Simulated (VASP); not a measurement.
A run of VASP 6.6.1:

Contents of POSCAR:

```
HgTe
1.0
    0.0000000000      3.2775454177      3.2775454177
    3.2775454177      0.0000000000      3.2775454177
    3.2775454177      3.2775454177      0.0000000000
Hg Te
1 1
Direct
    0.0000000000      0.0000000000      0.0000000000
    0.7500000000      0.7500000000      0.7500000000
```

Contents of INCAR.step1:

```
PREC = Accurate ; ENCUT = 520
EDIFF = 1E-5 ; ISMEAR = -1
SIGMA = 0.05 ; LREAL = False
LASPH = True ; NELM = 80
ALGO = Normal ; ISIF = 2
LWAVE = True ; LCHARG = False
NBANDS = 16 ; GGA = PE
```

File INCAR.step2:

```
PREC = Accurate ; ENCUT = 520
EDIFF = 1E-6 ; ISMEAR = -1
SIGMA = 0.05 ; LREAL = False
LASPH = True ; NELM = 80
ALGO = Normal ; ISIF = 2
LWAVE = False ; LCHARG = False
GGA = PE ; LHFCALC = True
AEXX = 0.25 ; PRECFOCK = Normal
NBANDS = 16 ; ISTART = 1
```

The input KPOINTS:

```
regular mesh
0
Gamma
  4 4 4
```

Potentials or basis: VASP PAW PBE potentials, release 64 (Hg, Te).

Run with:

```console
$ cat potpaw_PBE.64/Hg/POTCAR potpaw_PBE.64/Te/POTCAR > POTCAR
$ cp INCAR.step1 INCAR
$ mpirun -np 1 vasp_std > vasp.out
$ cp INCAR.step2 INCAR
$ mpirun -np 1 vasp_std > vasp.out
```

Hardware: 1 thread of Intel(R) Xeon(R) Platinum 8259CL CPU @ 2.50GHz (Skylake/Cascade Lake), on a shared host.

Q: Estimate the wall time of this run.

A: Wall time 71 min on 1 thread of Intel(R) Xeon(R) Platinum 8259CL CPU @ 2.50GHz (Skylake/Cascade Lake), on a shared host, peak memory 0.22 GiB. Counts: k points 8.
